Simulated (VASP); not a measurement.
**Ru: vibrations by perturbation theory with PBEsol**

The system is Ru.

```xyz
2
Lattice="2.7058 0.0000 0.0000 -1.3529 2.3433 0.0000 0.0000 0.0000 4.2819" Properties=species:S:1:pos:R:3 pbc="T T T"
Ru    1.3529    0.7811    3.2114
Ru    0.0000    1.5622    1.0705
```

```yaml
Program: VASP 6.6.1
Task: vibrations by perturbation theory
Functional: PBEsol
Potentials_or_basis: VASP PAW PBE potentials, release 64 (Ru_pv)
Cutoff: 500 eV
k_mesh: 8 × 8 × 5
Occupations: fermi-dirac, width 0.05 eV
Spin: no spin polarisation
Dipole_correction: no
Further_INCAR_settings: ALGO = Normal; EDIFF = 1e-08; IBRION = 8; NSW = 1
```

```json
{
 "Highest phonon frequency at Γ": "266 cm⁻¹"
}
```

Phonon frequencies in cm⁻¹ (negative: imaginary):
```tsv
q point	frequencies
(0.000, 0.000, 0.000)	0 0 0 211 211 266
```

Wall time 3 min on 1 thread of Intel Xeon 8259CL, with other jobs on the host, peak memory 0.21 GiB.

Caveat: the cell stands under pressure or tension, which shifts response properties.
